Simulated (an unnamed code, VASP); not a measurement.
## One calculation of Co3Sn2, two programs

INCAR

```
PREC     = Accurate       # precision mode
ENCUT    = 520            # plane-wave cutoff, eV
EDIFF    = 1E-6           # SCF threshold, eV
ISMEAR   = 0              # smearing method
SIGMA    = 0.1            # smearing width, eV
LREAL    = False          # projectors in reciprocal space
LASPH    = True           # aspherical terms in the spheres
NELM     = 150            # most SCF steps
ALGO     = Fast           # electronic algorithm
ISIF     = 2              # what is computed and relaxed
LWAVE    = False          # write WAVECAR
LCHARG   = True           # write CHGCAR
ISPIN    = 2              # spin polarisation
MAGMOM   = 1.25 1.25 0.55 0 0 # initial moments
LORBIT   = 11             # projections on sites
LMAXMIX  = 4              # l up to which the mixer works
GGA      = PS             # functional
LELF     = True           # ELF
LVHAR    = True         
NBANDS   = 40             # bands
```

The input KPOINTS:

```
regular mesh
0
Gamma
  6 6 6
```

The input POSCAR:

```
Co3Sn2
1.0
    4.2229921449      0.0000000000      0.0000000000
   -2.1114960725      3.6572184775      0.0000000000
    0.0000000000      0.0000000000      5.0668540000
Co Sn
3 2
Direct
    0.0000000000      0.0000000000      0.7463570000
    0.0000000000      0.0000000000      0.2536430000
    0.6666666667      0.3333333333      0.0000000000
    0.6666666667      0.3333333333      0.5000000000
    0.3333333333      0.6666666667      0.0000000000
```

Input for the unnamed code:

```yaml
crystal:
  lattice:
    - [4.2229921449, 0.0, 0.0]
    - [-2.1114960725, 3.6572184775, 0.0]
    - [0.0, 0.0, 5.066854]
  atoms:
    - { symbol: Co, position: [0.0, 0.0, 0.746357], spin: 1.25 }
    - { symbol: Co, position: [0.0, 0.0, 0.253643], spin: 1.25 }
    - { symbol: Co, position: [0.6666666667, 0.3333333333, 0.0], spin: 0.55 }
    - { symbol: Sn, position: [0.6666666667, 0.3333333333, 0.5] }
    - { symbol: Sn, position: [0.3333333333, 0.6666666667, 0.0] }
basis:
  ecutwfc: 420
kpoints:
  mp_grid: { grid: [6, 6, 6] }
hamiltonian:
  xc: pbesol
scf:
  occupations: { method: gaussian, width: 0.1 }
output:
  forces: true
  stress: true
  eigenvalues: true
  populations: true
magnetization:
  spin_polarized: true
```

Alike in both runs: task single point; functional PBEsol; k mesh 6 × 6 × 6; occupations gaussian, width 0.1 eV; collinear spin.

|  | VASP | unnamed code |
| --- | --- | --- |
| version | VASP 6.6.1 | unnamed code |
| potentials or method | VASP PAW PBE potentials, release 64 (Co, Sn_d) | scalar-relativistic, plane waves, PAW |
| plane-wave cutoff (eV) | 520 | 420 |
| valence electrons in the cell | 55 | 79 |

The unnamed code gave:

```
gap on the k mesh at the Fermi level (eV)                     : none
pressure (GPa)                                                : -5.6
traceless stress, the component that is largest in VASP (GPa) : -0.32
rms of the force components (eV/Å)                            : 0.004
net moment per atom (μB)                                      : 0.57
size of the moment on the site where the two differ most (μB) : 0.02
```

**Question.** What did VASP give for the same quantities?

**Answer.** gap on the k mesh at the Fermi level (eV): none; pressure (GPa): -5.6; traceless stress, the component that is largest in VASP (GPa): -0.24; rms of the force components (eV/Å): 0.005; net moment per atom (μB): 0.56; size of the moment on the site where the two differ most (μB): 0.05.

VASP's potentials were made for PBE, not for PBEsol. Site moments also hang on the region over which each program counts them. Atom by atom the forces differ by 0.000 eV/Å (rms over components). A gap of «none» marks a metal or a gap that the smearing closes. The functional is the same, so the differences come from potentials, cutoffs and numerics. VASP's potentials hold 55 valence electrons a cell and the unnamed code's 79, so a difference there can come from the potentials and not from the codes.

Cost of the runs:

|  | unnamed code | VASP |
| --- | --- | --- |
| wall time | 69 s | not given |
| run on | 1 thread | 1 core |
| processor | Intel Xeon at 2.5 GHz (Skylake/Cascade Lake) | Intel Xeon Platinum 8488C (Sapphire Rapids) |
| launch command | `dft run input.yaml --threads 1 --pin off --max-ram 2560MiB --backend cpu --events-out ev --progress --plain --runs-dir out` | `mpirun -np 1 vasp_std > vasp.out` |

Each time is that of a single run on a host shared with other jobs, which can slow it. A time includes anything else that the run computed. The unnamed code was a development build. These times show the scale of the cost.
